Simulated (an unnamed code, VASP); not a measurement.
# One calculation of Na3B, two programs

```
Na B
1.0
     4.99711    0.00000    0.00000
    -2.49856    4.32763    0.00000
     0.00000    0.00000    5.26166
Na B
3 1
Direct
  0.33333 0.66667 0.00000
  0.66667 0.33333 0.00000
  0.00000 0.00000 0.50000
  0.00000 0.00000 0.00000
```

Alike in both runs: functional PBE; k mesh 12 × 12 × 10; occupations gaussian, width 0.1 eV; no spin polarisation.

The unnamed code relaxed the structure, and its values are those at the end. VASP's run is a single point on that final structure, the one shown.

|  | VASP | unnamed code |
| --- | --- | --- |
| version | VASP 6.6.1 | unnamed code |
| potentials or method | VASP PAW PBE potentials, release 64 (Na_pv, B) | scalar-relativistic, plane waves, PAW |
| plane-wave cutoff (eV) | 520 | 420 |
| valence electrons in the cell | 24 | 30 |

```tsv
	VASP	unnamed code	unnamed code less VASP
gap on the k mesh at the Fermi level (eV)	none	none	-
pressure (GPa)	0.0	0.0	-0.01
```

A gap of «none» marks a metal or a gap that the smearing closes. With one functional, cell and mesh, what is left measures potentials, basis and numerics. VASP's potentials hold 24 valence electrons a cell and the unnamed code's 30, so a difference there can come from the potentials and not from the codes.

Cost of the runs:

- unnamed code: 16 s of wall time on 1 thread of an AMD EPYC 9R14 (Zen 4), started by `dft run input.yaml --threads 1 --pin off --max-ram 2560MiB --backend cpu --events-out ev --progress --plain --runs-dir out`.

Each time is that of a single run on a host shared with other jobs, which can slow it. The unnamed code's time covers its whole relaxation, of 3 steps. The unnamed code was a development build.
